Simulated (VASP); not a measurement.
Runs of VASP 6.6.1 on Mg2Si. The structure is that of space group Fm-3m (No. 225), or close to it. The cells are those of the table. 

```tsv
task	cell	cutoff (eV)	gap on the mesh (eV)	pressure (GPa)
single point	a = 4.503 Å, angles 60.0°, 3 atoms	600	0.23	-3.0
electric field gradients	a = 4.548 Å, angles 60.0°, 3 atoms	520	(a)	-4.3
electric field gradients	a = 4.503 Å, angles 60.0°, 3 atoms	520	0.23	-3.0
electric field gradients	a = 4.607 Å, angles 60.0°, 3 atoms	520	0.22	-5.8
```

Alike in all rows: level LDA; potentials or basis VASP PAW LDA potentials, release 64 (Mg, Si); no spin polarisation; k mesh 11 × 11 × 11; smearing fermi-dirac 0.05 eV.

Task: Estimate the missing entries.

Result: (a) 0.26.

Caveats: the cell stands under tension; semilocal functionals underestimate gaps, and a narrow one can read as zero; an odd mesh through Γ misses points on the zone boundary, where band edges can lie.

Cost: 4 timed runs behind this (inputs of 3 atoms) took 30 to 36 s of wall time each, on one MPI rank of Intel Xeon Platinum 8259CL (Skylake/Cascade Lake). For example: LDA single point, 30 s. Launch command: `mpirun -np 1 vasp_std > vasp.out`. The hosts were shared, so the times are rough.
